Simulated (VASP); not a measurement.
# LiSi16C16 (a cell with a defect) in VASP: relaxation of the atoms with PBE

Aim: the relaxation of the atoms of LiSi16C16 (a cell with a defect) with PBE.

Program: VASP 6.6.1. These are calculated values, not measurements. Logs are shortened: lines on timing, memory, paths and dates and some standing lists are left out, and cuts for length are marked.

## Step 1: The cell of the first run

The cell holds a defect, 33 atoms: a = 6.188 Å, b = 6.188 Å, c = 10.129 Å, α = 90.00°, β = 90.00°, γ = 120.00°.

## Step 2: Relaxation of the atoms, PBE

INCAR

```
PREC     = Accurate       # precision mode
ENCUT    = 650            # plane-wave cutoff, eV
EDIFF    = 1E-7           # SCF threshold, eV
ISMEAR   = -1             # smearing method
SIGMA    = 0.01           # smearing width, eV
LREAL    = Auto         
LASPH    = T              # aspherical terms in the spheres
NELM     = 120            # most SCF steps
ALGO     = Normal         # electronic algorithm
ISIF     = 2              # what is computed and relaxed
LWAVE    = F              # write WAVECAR
LCHARG   = F              # write CHGCAR
GGA      = PE             # functional
IBRION   = 2              # ionic algorithm
NSW      = 90             # ionic steps
EDIFFG   = -0.02          # ionic threshold
NELECT   = 130.0        
GGA_COMPAT= F            
NELMIN   = 4
```

KPOINTS

```
Automatic mesh
0
Gamma
  1 1 1
```

POSCAR

```
LiSi16C16
1.0
    6.1879230300      0.0000000600      0.0000000000
   -3.0939615600      5.3588985100      0.0000000000
    0.0000000000      0.0000000000     10.1287833600
Si C Li
16 16 1
Direct
    0.3333333300      0.1666666700      0.9378448600
    0.1666697900      0.3333336600      0.4376699100
    0.0000000000      0.0000000000      0.6879001300
    0.0001886000      0.0003700200      0.1898433500
    0.3375060300      0.6750318000      0.9445894400
    0.1667793700      0.8333846800      0.4376215000
    0.0000000000      0.5000000000      0.6879001300
    0.0001839300      0.4998020700      0.1898428900
    0.8333333300      0.1666666700      0.9378448600
    0.6666040200      0.3332164100      0.4376186400
    0.5000000000      0.0000000000      0.6879001300
    0.4999948000     -0.0000000300      0.1934552400
    0.8333333300      0.6666666700      0.9378448600
    0.6666088400      0.8333983900      0.4376195500
    0.5083739200      0.5041909400      0.6834789000
    0.4996365500      0.4998270700      0.1898398400
    0.3333333300      0.1666666700      0.7498071200
    0.1666779400      0.3333323500      0.2486256600
   -0.0001627800     -0.0003278500      0.4983286700
    0.0000000000      0.0000000000      0.0004468900
    0.3326428900      0.6653149700      0.7508576300
    0.1665490000      0.8332614800      0.2489992500
   -0.0001684100      0.5001547600      0.4983278000
    0.0000000000      0.5000000000      0.0004468900
    0.8333333300      0.1666666700      0.7498071200
    0.6667168800      0.3334442400      0.2489965800
    0.4999947000      0.0000005900      0.4998793100
    0.5000000000      0.0000000000      0.0004468900
    0.8333333300      0.6666666700      0.7498071200
    0.6667289200      0.8332985500      0.2490015600
    0.5003311800      0.5001702800      0.4983262700
    0.4990112300      0.4995140700     -0.0007031300
   -0.3333330000     -0.1666670000      0.8438220000
```

Potentials or basis: VASP PAW PBE potentials, release 64 (Si, C, Li_sv).

Started as:

```sh
> cat potpaw_PBE.64/Si/POTCAR potpaw_PBE.64/C/POTCAR potpaw_PBE.64/Li_sv/POTCAR > POTCAR
> mpirun -np 1 vasp_gam > vasp.out
```

OUTCAR:

```text
PREC = Accurate
   ENCUT = 650
   EDIFF = 1E-7
   ISMEAR = -1
   LREAL = Auto
   LASPH = T
   NELM = 120
   ISIF = 2
   GGA = PE
   IBRION = 2
   NSW = 90
   EDIFFG = -0.02
   NELECT = 130.0
   NELMIN = 4

 ion  position               nearest neighbor table
   1  0.333  0.167  0.938-  32 1.89  20 1.90  28 1.90  17 1.90   5 3.06   9 3.09   9 3.09  13 3.09
                            13 3.09   3 3.10  11 3.10   4 3.11  16 3.11   5 3.13  12 3.15  15 3.15
   2  0.167  0.333  0.438-  23 1.89  31 1.89  19 1.89  18 1.91   8 3.08   4 3.08  16 3.08  15 3.09
                            10 3.09   6 3.09  14 3.09  14 3.09   6 3.09  10 3.09   3 3.10   7 3.10
   3  0.000  0.000  0.688-  29 1.89  17 1.89  25 1.89  19 1.92  33 2.38  15 3.06   7 3.09   7 3.09
                            11 3.09  11 3.09  13 3.10   1 3.10   9 3.10   2 3.10   6 3.10  14 3.10
   4  0.000  0.000  0.190-  18 1.88  30 1.88  22 1.88  20 1.92   2 3.08  14 3.08   6 3.08   8 3.09
                            16 3.09  12 3.09  12 3.09  16 3.10   8 3.10   1 3.11   9 3.11  13 3.12
   5  0.338  0.675  0.945-  28 1.83  32 1.89  24 1.90  21 1.96  33 2.04   1 3.06   9 3.06  12 3.06
                             8 3.07  16 3.07  13 3.09  13 3.10  11 3.13   9 3.13   1 3.13
   6  0.167  0.833  0.438-  23 1.89  19 1.89  27 1.89  22 1.91  12 3.05   4 3.08   8 3.08  14 3.09
                            10 3.09   2 3.09   2 3.09  10 3.10  14 3.10  11 3.10   7 3.10   3 3.10
   7  0.000  0.500  0.688-  25 1.89  29 1.89  21 1.89  23 1.92  15 3.06   3 3.09   3 3.09  11 3.09
                            11 3.09   9 3.10  13 3.10   2 3.10   6 3.10  10 3.10  15 3.13
   8  0.000  0.500  0.190-  18 1.88  22 1.88  26 1.88  24 1.92   5 3.07   2 3.08  10 3.08   6 3.08
                             4 3.09  16 3.09  12 3.09  12 3.09  16 3.10   4 3.10   9 3.11  13 3.12
   9  0.833  0.167  0.938-  24 1.90  28 1.90  20 1.90  25 1.90  33 2.02   5 3.06  13 3.09  13 3.09
                             1 3.09   1 3.09   7 3.10  11 3.10   3 3.10   8 3.11   4 3.11   5 3.13
  10  0.667  0.333  0.438-  31 1.89  23 1.89  27 1.89  26 1.91  12 3.05  15 3.05   8 3.08  16 3.08
                            14 3.09   6 3.09   2 3.09   2 3.09   6 3.10  14 3.10  11 3.10   7 3.10
  11  0.500  0.000  0.688-  25 1.89  17 1.89  21 1.90  27 1.90  33 2.38   3 3.09   3 3.09   7 3.09
                             7 3.09  15 3.09  15 3.09   9 3.10   1 3.10  14 3.10   6 3.10  10 3.10
  12  0.500  1.000  0.193-  30 1.87  26 1.87  22 1.87  28 1.95  10 3.05  14 3.05   6 3.05   5 3.06
                             4 3.09  16 3.09   8 3.09   8 3.09  16 3.09   4 3.09   1 3.15   9 3.15
  13  0.833  0.667  0.938-  20 1.90  24 1.90  32 1.90  29 1.90  33 2.02   9 3.09   9 3.09   1 3.09
                             1 3.09   5 3.09   5 3.10   3 3.10   7 3.10  15 3.11  16 3.12   4 3.12
  14  0.667  0.833  0.438-  31 1.89  19 1.89  27 1.89  30 1.91  12 3.05  15 3.05   4 3.08  16 3.08
                            10 3.09   6 3.09   2 3.09   2 3.09   6 3.10  10 3.10  11 3.10   3 3.10
  15  0.508  0.504  0.683-  29 1.87  31 1.88  17 1.93  21 1.93  33 2.40  10 3.05  14 3.05   3 3.06
                             7 3.06   2 3.09  11 3.09  11 3.09  13 3.11   7 3.13   3 3.13   1 3.15
  16  0.500  0.500  0.190-  18 1.88  26 1.88  30 1.88  32 1.93   5 3.07   2 3.08  14 3.08  10 3.08
[... 5 lines left out ...]
  21  0.333  0.665  0.751-   7 1.89  11 1.90  15 1.93   5 1.96  33 2.02
  22  0.167  0.833  0.249-  12 1.87   8 1.88   4 1.88   6 1.91
  23  1.000  0.500  0.498-  10 1.89   6 1.89   2 1.89   7 1.92
  24  0.000  0.500  0.000-   5 1.90   9 1.90  13 1.90   8 1.92
  25  0.833  0.167  0.750-   7 1.89  11 1.89   3 1.89   9 1.90  33 2.02
  26  0.667  0.333  0.249-  12 1.87  16 1.88   8 1.88  10 1.91
  27  0.500  0.000  0.500-   6 1.89  14 1.89  10 1.89  11 1.90
  28  0.500  0.000  0.000-   5 1.83   9 1.90   1 1.90  12 1.95
  29  0.833  0.667  0.750-  15 1.87   3 1.89   7 1.89  13 1.90  33 2.02
  30  0.667  0.833  0.249-  12 1.87   4 1.88  16 1.88  14 1.91
  31  0.500  0.500  0.498-  15 1.88  10 1.89  14 1.89   2 1.89
  32  0.499  0.500  0.999-   1 1.89   5 1.89  13 1.90  16 1.93
  33  0.667  0.833  0.844-  21 2.02  29 2.02  25 2.02  13 2.02   9 2.02   5 2.04   3 2.38  11 2.38
                            15 2.40

  LATTYP: Found a hexagonal cell.
 ALAT       =     6.1879230300
 C/A-ratio  =     1.6368631786

  Lattice vectors:

 A1 = (   6.1879230300,   0.0000000600,   0.0000000000)
 A2 = (  -3.0939615600,   5.3588985100,   0.0000000000)
 A3 = (   0.0000000000,   0.0000000000,  10.1287833600)

Analysis of symmetry for initial positions (statically):
=====================================================================
 Subroutine PRICEL returns:
 Original cell was already a primitive cell.

 Routine SETGRP: Setting up the symmetry group for a
 hexagonal supercell.

 Subroutine GETGRP returns: Found  1 space group operations
 (whereof  1 operations were pure point group operations)
 out of a pool of 24 trial point group operations.

The static configuration has the point symmetry C_1 .

Analysis of symmetry for dynamics (positions and initial velocities):
=====================================================================
 Subroutine PRICEL returns:
 Original cell was already a primitive cell.

 Routine SETGRP: Setting up the symmetry group for a
 hexagonal supercell.

 Subroutine GETGRP returns: Found  1 space group operations
 (whereof  1 operations were pure point group operations)
[... 129 lines left out ...]
   NGXF,Y,Z  is equivalent  to a cutoff of  29.02, 29.02, 27.57 a.u.
 SYSTEM =  unknown system
   PREC   = accura    normal or accurate (medium, high low for compatibility)
   ISTART =      0    job   : 0-new  1-cont  2-samecut
   ICHARG =      2    charge: 1-file 2-atom 10-const
   ISPIN  =      1    spin polarized calculation?
   LNONCOLLINEAR =      F non collinear calculations
   LSORBIT =      F    spin-orbit coupling
   LASPH  =      T    aspherical Exc in radial PAW
   ENCUT  =  650.0 eV  47.77 Ry    6.91 a.u.  12.86 12.86 21.06*2*pi/ulx,y,z
   NELM   =    120;   NELMIN=  4; NELMDL= -5     # of ELM steps
   EDIFF  = 0.1E-06   stopping-criterion for ELM
   LREAL  =      T    real-space projection
   EDIFFG = -.2E-01   stopping-criterion for IOM
   NSW    =     90    number of steps for IOM
   IBRION =      2    ionic relax: 0-MD 1-quasi-New 2-CG
   NFREE  =      1    steps in history (QN), initial steepest desc. (CG)
   ISIF   =      2    stress and relaxation
   ISYM   =      2    0-nonsym 1-usesym 2-fastsym
   POTIM  = 0.5000    time-step for ionic-motion
   TEBEG  =    0.0;   TEEND  =   0.0 temperature during run
   PSTRESS=    0.0 pullay stress
   NELECT =     130.0000    total number of electrons
   NUPDOWN=      -1.0000    fix difference up-down
   EMIN   =  10.00;   EMAX   =-10.00  energy-range for DOS
   EFERMI =   0.00;   METHOD = LEGACY
   ISMEAR =    -1;   SIGMA  =   0.01  broadening in eV -4-tet -1-fermi 0-gaus
   EFERMI_NEDOS =   21; number of points for ismear=-14 and -15
   IALGO  =     38    algorithm
   IMIX   =      4    mixing-type and parameters
     AMIX     =   0.40;   BMIX     =  1.00
     AMIX_MAG =   1.60;   BMIX_MAG =  1.00
  volume/ion in A,a.u.               =      10.18        68.68
  Fermi-wavevector in a.u.,A,eV,Ry     =   1.193063  2.254562 19.366523  1.423399
  Thomas-Fermi vector in A             =   2.329086
   LORBIT       =      0    0 simple, 1 ext, 2 COOP (PROOUT), +10 PAW based schemes
   GGA     = PE    functional components
   LHFCALC =     F    Hartree Fock is set to
   AEXX    =    0.0000 exact exchange contribution
   IVDW    =     0    specifies the selected vdW correction
   LEPSILON=     F    determine dielectric tensor
   LRPA    =     F    only Hartree local field effects (RPA)
 conjugate gradient relaxation of ions
 non-spin polarized calculation
  energy-cutoff  :      650.00
  volume of cell :      335.88
 maximum number of plane-waves:      6307
 NGX is ok and might be reduce to    50

--------------------------------------- Ionic step        1  -------------------------------------------

 number of electron     130.0000010 magnetization

 Free energy of the ion-electron system (eV)
  ---------------------------------------------------
  ext. energy  EPLUGINS =         0.00000000
  ---------------------------------------------------
  free energy    TOTEN  =      -229.77913982 eV

  energy without entropy =     -229.77913982  energy(sigma->0) =     -229.77913982

------------------------ aborting loop because EDIFF is reached ----------------------------------------

  FORCE on cell =-STRESS in cart. coord.  units (eV):
  Direction    XX          YY          ZZ          XY          YZ          ZX
  --------------------------------------------------------------------------------------
  -------------------------------------------------------------------------------------
  Total       14.1023482     14.3162832    -21.6075464     -0.0738419      0.3484436      0.1228142
  in kB       67.2704444     68.2909482   -103.0714338     -0.3522377      1.6621315      0.5858434
  external PRESSURE =      10.8299863 kB  Pullay stress =       0.0000000 kB
[... 182 lines left out ...]
  FREE ENERGIE OF THE ION-ELECTRON SYSTEM (eV)
  ---------------------------------------------------
  free  energy   TOTEN  =      -230.4774273570 eV

  energy  without entropy=     -230.4774273570  energy(sigma->0) =     -230.47742736

[... ionic steps 4 to 14 ...]

--------------------------------------- Ionic step       15  -------------------------------------------

 number of electron     130.0000007 magnetization

------------------------ aborting loop because EDIFF is reached ----------------------------------------
[... 129 lines left out ...]
--------------------------------------- Ionic step       17  -------------------------------------------

 number of electron     130.0000008 magnetization

 Free energy of the ion-electron system (eV)
  ---------------------------------------------------
  ext. energy  EPLUGINS =         0.00000000
  ---------------------------------------------------
  free energy    TOTEN  =      -230.65559033 eV

  energy without entropy =     -230.65559033  energy(sigma->0) =     -230.65559033

 E-fermi :   8.7465     XC(G=0): -11.2542

 val. band max:        8.4805443213   @ k =   0.0000   0.0000   0.0000
 cond. band min:      10.3741842666   @ k =   0.0000   0.0000   0.0000
 fundamental gap:      1.8936399453
 Fermi energy:         8.7464848947

 k-point     1 :       0.0000    0.0000    0.0000
  band No.  band energies     occupation
      1     -37.4101      2.00000
      2      -7.0473      2.00000
      3      -5.9415      2.00000
      4      -5.7978      2.00000
      5      -3.7642      2.00000
      6      -3.7012      2.00000
[... 69 lines left out ...]
     76      12.8669      0.00000
     77      12.8725      0.00000
 [bands above 77 left out]

------------------------ aborting loop because EDIFF is reached ----------------------------------------

  FORCE on cell =-STRESS in cart. coord.  units (eV):
  Direction    XX          YY          ZZ          XY          YZ          ZX
  --------------------------------------------------------------------------------------
  -------------------------------------------------------------------------------------
  Total       13.1429084     13.1524270    -21.0378305      0.0033678      0.0030497      0.0015556
  in kB       62.6937638     62.7391691   -100.3537983      0.0160650      0.0145475      0.0074207
  external PRESSURE =       8.3597115 kB  Pullay stress =       0.0000000 kB
[... 48 lines left out ...]
  FREE ENERGIE OF THE ION-ELECTRON SYSTEM (eV)
  ---------------------------------------------------
  free  energy   TOTEN  =      -230.6555903260 eV

  energy  without entropy=     -230.6555903260  energy(sigma->0) =     -230.65559033

 reached required accuracy - stopping structural energy minimisation
```

Wall time 14 min (1 thread of Intel Xeon Platinum 8259CL at 2.50GHz (Skylake/Cascade Lake), shared host); peak memory 0.56 GiB.

What came out:

```
Free energy                  : -230.6556 eV
Energy gained by relaxing    : 26.6 meV/atom
Ionic steps                  : 17
Largest force after relaxing : 0.020 eV/Å
```

Forces in eV/Å, atoms in the order of the input:
```
Si   0.002  0.001 -0.004
Si  -0.004  0.003 -0.001
Si   0.003  0.006  0.007
Si  -0.003 -0.002 -0.006
Si   0.007  0.002  0.005
Si   0.000 -0.004 -0.007
Si  -0.007 -0.001 -0.003
Si  -0.001 -0.001  0.001
Si   0.000 -0.019 -0.007
Si   0.006  0.005 -0.004
Si  -0.007 -0.001  0.009
Si   0.004 -0.001  0.007
Si  -0.005  0.006 -0.002
Si   0.001  0.000  0.001
Si   0.000 -0.005  0.004
Si   0.001  0.002 -0.002
C   -0.002 -0.001  0.003
C   -0.001  0.004 -0.011
C    0.008  0.006  0.001
C    0.002  0.003  0.005
C   -0.005 -0.005 -0.006
C    0.001 -0.001 -0.007
C    0.002  0.005 -0.009
C   -0.002  0.001  0.006
C    0.007  0.003  0.008
C    0.003  0.007 -0.006
C   -0.009  0.000  0.001
C   -0.001 -0.003 -0.002
C    0.000 -0.007  0.002
C    0.003 -0.003  0.011
C   -0.001 -0.005 -0.001
C   -0.002  0.000  0.005
Li   0.003  0.005  0.005
```

The path:
```csv
step,energy change (eV),largest force (eV/Å),pressure (GPa)
1,0.0000,3.8091,1.08
2,0.2772,5.5686,1.26
3,-0.6983,0.9022,0.71
4,-0.7984,0.8492,0.70
5,-0.8019,0.8290,0.72
6,-0.8500,0.3496,0.72
7,-0.8507,0.2930,0.73
8,-0.8677,0.1752,0.76
9,-0.8684,0.1790,0.77
10,-0.8741,0.0711,0.80
11,-0.8742,0.0810,0.81
12,-0.8756,0.0484,0.83
13,-0.8756,0.0483,0.83
14,-0.8762,0.0308,0.83
15,-0.8763,0.0388,0.84
16,-0.8764,0.0371,0.84
17,-0.8765,0.0199,0.84
```

Final structure:
```cif
data_structure
_symmetry_space_group_name_H-M 'P 1'
_symmetry_Int_Tables_number 1
_cell_length_a 6.1879
_cell_length_b 6.1879
_cell_length_c 10.1288
_cell_angle_alpha 90.000
_cell_angle_beta 90.000
_cell_angle_gamma 120.000
_cell_volume 335.88
loop_
_atom_site_label
_atom_site_type_symbol
_atom_site_fract_x
_atom_site_fract_y
_atom_site_fract_z
_atom_site_occupancy
Si1 Si 0.33365 0.16704 0.93852 1
Si2 Si 0.16692 0.33360 0.43826 1
Si3 Si 0.00857 0.00439 0.68403 1
Si4 Si 0.00001 0.00020 0.19044 1
Si5 Si 0.32508 0.66276 0.94521 1
Si6 Si 0.16692 0.83350 0.43827 1
Si7 Si 0.00039 0.50030 0.68801 1
Si8 Si 0.00032 0.50032 0.19418 1
Si9 Si 0.83802 0.17571 0.94525 1
Si10 Si 0.66702 0.33362 0.43825 1
Si11 Si 0.49626 0.00449 0.68401 1
Si12 Si 0.50044 0.00019 0.19036 1
Si13 Si 0.83800 0.66270 0.94525 1
Si14 Si 0.66694 0.83360 0.43812 1
Si15 Si 0.49627 0.49210 0.68403 1
Si16 Si 0.50051 0.50073 0.19041 1
C1 C 0.33370 0.16703 0.74762 1
C2 C 0.16709 0.33359 0.24966 1
C3 C 0.00047 0.00031 0.49885 1
C4 C 0.99932 0.99985 0.99980 1
C5 C 0.33485 0.66760 0.75143 1
C6 C 0.16702 0.83378 0.24963 1
C7 C 0.00028 0.50021 0.50045 1
C8 C 0.00041 0.50039 0.00510 1
C9 C 0.83306 0.16583 0.75136 1
C10 C 0.66678 0.33356 0.24961 1
C11 C 0.50022 0.00040 0.49885 1
C12 C 0.50086 0.99994 0.99981 1
C13 C 0.83321 0.66760 0.75141 1
C14 C 0.66698 0.83375 0.24899 1
C15 C 0.50020 0.50005 0.49886 1
C16 C 0.50086 0.50137 0.99977 1
Li1 Li 0.66690 0.83353 0.82022 1
```

Caveat: the k points lie up to 1.17 Å⁻¹ apart, too coarse for converged energies, forces and pressures; the cell carries a net charge on a neutralising background, which shifts energy and pressure; the cell is charged against a uniform background, so pressure and absolute levels hang on convention.
